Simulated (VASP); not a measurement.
Wanted: the native input for a VASP 6.6.1 run.

```
Task                   : single point
Functional             : r2SCAN
Potentials or basis    : VASP PAW PBE potentials, release 64 (Ca_sv, F)
Cutoff                 : 520 eV
k mesh                 : 12 × 12 × 12
Occupations            : gaussian, width 0.15 eV
Spin                   : collinear spin
Starting moments       : [0.0, 0.2, 0.2, 0.71] μB
Dipole correction      : no
Further INCAR settings : ALGO = Normal; EDIFF = 1e-07; NBANDS = 28
```

CaF3:

```
Ca F
1.0
    -1.90778    1.90778    3.08897
     1.90778   -1.90778    3.08897
     1.90778    1.90778   -3.08897
Ca F
1 3
Cartesian
  0.0000 0.0000 0.0000
  0.0000 1.9078 1.5445
  1.9078 0.0000 1.5445
  0.0000 0.0000 3.0890
```

One way to write it, as run:

POSCAR

```
CaF3
1.0
   -1.9077757083      1.9077757083      3.0889689787
    1.9077757083     -1.9077757083      3.0889689787
    1.9077757083      1.9077757083     -3.0889689787
Ca F
1 3
Direct
    0.0000000000      0.0000000000      0.0000000000
    0.7500000000      0.2500000000      0.5000000000
    0.2500000000      0.7500000000      0.5000000000
    0.5000000000      0.5000000000      0.0000000000
```

INCAR.step1

```
ALGO = Normal
EDIFF = 1E-4
ENCUT = 520
GGA = PE
ISMEAR = 0
ISPIN = 2
LASPH = T
LCHARG = F
LREAL = F
LWAVE = T
MAGMOM = 0 0.2 0.2 0.71
NBANDS = 28
NELM = 150
PREC = Accurate
SIGMA = 0.15
```

INCAR.step2

```
ALGO = Normal
EDIFF = 1E-7
ENCUT = 520
ISIF = 2
ISMEAR = 0
ISPIN = 2
ISTART = 1
LASPH = T
LCHARG = F
LMIXTAU = T
LORBIT = 11
LREAL = F
LWAVE = F
MAGMOM = 0 0.2 0.2 0.71
METAGGA = R2SCAN
NBANDS = 28
NELM = 150
PREC = Accurate
SIGMA = 0.15
```

KPOINTS

```
k-points
0
Gamma
  12 12 12
```

Potentials or basis: VASP PAW PBE potentials, release 64 (Ca_sv, F).

Command:

```sh
$ cat potpaw_PBE.64/Ca_sv/POTCAR potpaw_PBE.64/F/POTCAR > POTCAR
$ cp INCAR.step1 INCAR
$ mpirun -np 1 vasp_std > vasp.out
$ cp INCAR.step2 INCAR
$ mpirun -np 1 vasp_std > vasp.out
```

Results of the run:

```yaml
Pressure: 0.1 GPa
Band_gap_on_the_k_mesh: zero (filled and empty bands overlap)
Net_moment: 1.00 μB per cell
Site_moments: Ca -0.01; F +0.17, +0.59 (each value once) μB
Valence_electrons_inside_the_program's_atomic_spheres: Ca 8.02; F 6.10, 5.93 (each value once)
```

Caveat: the PAW data sets were made with another functional, which shifts forces and pressure a little.

Run time: 11 min on 1 thread of Intel(R) Xeon(R) 6975P-C (Granite Rapids), on a shared host, peak memory 0.42 GiB.
